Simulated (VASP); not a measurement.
## Dy3TaF2: single point with PBE

Crystal: Dy3TaF2.

```
Dy Ta F
1.0
     4.07821    0.00000    0.00000
    -2.03911    3.53184    0.00000
     0.00000    0.00000    8.02201
Dy Ta F
3 1 2
Direct
  0.66667 0.33333 0.50000
  0.00000 0.00000 0.00000
  0.00000 0.00000 0.50000
  0.66667 0.33333 0.00000
  0.33333 0.66667 0.24282
  0.33333 0.66667 0.75718
```

The cell was built from a structure type or drawn by symmetry, and may not be a known phase.

```
Program             : VASP 6.6.1
Task                : single point
Functional          : PBE
Potentials or basis : VASP PAW PBE potentials, release 64 (Dy_3, Ta_pv, F), 4f in core
Cutoff              : 600 eV
k mesh              : 6 × 6 × 2
Occupations         : gaussian, width 0.1 eV
Spin                : no spin polarisation
```

```
Pressure               : 21.4 GPa
Largest force          : 0.327 eV/Å
Band gap on the k mesh : zero (bands 26 and 27 overlap by 0.93 eV)
```

Forces on the atoms (eV/Å):
```
Dy   0.000  0.000  0.000
Dy   0.000  0.000  0.000
Dy   0.000  0.000  0.000
Ta   0.000  0.000  0.000
F    0.000  0.000  0.327
F    0.000  0.000 -0.327
```

Stress tensor (GPa, compression positive):
```
35.70  0.00  0.00
 0.00 35.70  0.00
 0.00  0.00 -7.10
```

Levels at points of the mesh, in eV from the Fermi level:
```tsv
k point	band 22	band 23	band 24	band 25	band 26	band 27	band 28	band 29	band 30	band 31
(0.00, 0.00, 0.00)	-1.73	-0.96	-0.63	-0.63	0.30	0.30	1.35	1.62	1.62	2.27
(0.50, 0.00, 0.00)	-1.67	-0.79	-0.68	-0.66	-0.46	-0.45	-0.01	0.81	1.03	1.09
(0.00, 0.00, 0.50)	-1.50	-1.10	-0.97	-0.40	-0.40	0.00	0.00	1.64	1.64	2.55
(0.50, 0.00, 0.50)	-2.13	-0.87	-0.77	-0.37	-0.35	-0.20	-0.12	0.77	0.98	1.24
```

It took 45 s on 1 thread of Intel(R) Xeon(R) 6975P-C (Granite Rapids), on a shared host, peak memory 0.29 GiB.

Caveat: the k points lie up to 0.39 Å⁻¹ apart, too coarse for converged energies and pressures of a metal; spin-orbit coupling is left out, which moves the levels of the heavy elements; the 4f electrons are frozen in the core, so they carry no moment and show no levels; the run has no spin polarisation. Spin polarisation is off, so any magnetic state and its effect on volume and gap are missing.
